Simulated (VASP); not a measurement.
A run of VASP 6.6.1:

INCAR

```
SYSTEM = Mg
ALGO = Normal
EDIFF = 1E-7
ENCUT = 520
ISIF = 2
ISMEAR = -1
LASPH = .TRUE.
LCHARG = .TRUE.
LELF = .TRUE.
LREAL = .FALSE.
LVHAR = .TRUE.
LWAVE = .FALSE.
NBANDS = 9
NELM = 100
PREC = Accurate
SIGMA = 0.05
```

Contents of KPOINTS:

```
k-points
0
G
  12 12 7
  0 0 0
```

Contents of POSCAR:

```
Mg
1.0
    3.2092715325     -0.0320927153     -0.0320927153
   -1.6324288730      2.7953570325     -0.0117467491
   -0.0521033000     -0.0521033000      5.2103300000
Mg
2
Direct
    0.3333333333      0.6666666667      0.2500000000
    0.6666666667      0.3333333333      0.7500000000
```

Potentials or basis: VASP PAW LDA potentials, release 64 (Mg).

Command:

```console
$ cat potpaw_LDA.64/Mg/POTCAR > POTCAR
$ mpirun -np 1 vasp_std > vasp.out
```

Hardware: 1 thread of Intel(R) Xeon(R) Platinum 8259CL CPU @ 2.50GHz (Skylake/Cascade Lake) (shared host).

Q: How long does it take, and how much memory?

A: Run time: 96 s on 1 thread of Intel(R) Xeon(R) Platinum 8259CL CPU @ 2.50GHz (Skylake/Cascade Lake), with other jobs on the host, peak memory 0.3 GiB. Counts: scf iterations 10, k points 506.
